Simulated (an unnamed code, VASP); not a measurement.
## One calculation of Sn, two programs

```xyz
4
Lattice="1.8020 -3.1195 0.0000 1.8020 3.1195 0.0000 0.0000 0.0000 9.9260" Properties=species:S:1:pos:R:3 pbc="T T T"
Sn    1.8020    2.5998    7.4446
Sn    1.8020   -0.5197    2.4814
Sn    1.8020   -2.5998    2.4814
Sn    1.8020    0.5197    7.4446
```

Alike in both runs: task single point; functional LDA; k mesh 6 × 6 × 2; occupations gaussian, width 0.1 eV; no spin polarisation.

|  | VASP | unnamed code |
| --- | --- | --- |
| version | VASP 6.6.1 | unnamed code |
| potentials or method | VASP PAW LDA potentials, release 64 (Sn_d) | scalar-relativistic, plane waves, PAW |
| plane-wave cutoff (eV) | 520 | 420 |
| valence electrons in the cell | 56 | 56 |

```csv
,VASP,unnamed code,unnamed code less VASP
gap on the k mesh at the Fermi level (eV),none,none,-
rms of the force components (eV/Å),0.021,0.021,-0.0003
```

LDA's correlation is that of Perdew and Zunger in VASP and of Perdew and Wang (1992) in the unnamed code. Atom by atom the forces differ by 0.000 eV/Å (rms over components). A gap of «none» marks a metal or a gap that the smearing closes. The unnamed code's warnings: structure snapped to symmetry.

Run times:

|  | VASP | unnamed code |
| --- | --- | --- |
| wall time | not given | 14 s |
| run on | 1 core | 1 thread |
| processor | Intel Xeon 6975P-C (Granite Rapids) | Intel Xeon at 2.5 GHz (Skylake/Cascade Lake) |
| launch command | `mpirun -np 1 vasp_std > vasp.out` | `dft run input.yaml --threads 1 --pin off --max-ram 2560MiB --backend cpu --events-out ev --progress --plain --runs-dir out` |

Each run was timed once on a host shared with other jobs, which can slow it. A time includes anything else that the run computed. The unnamed code was a development build. These times show the scale of the cost.
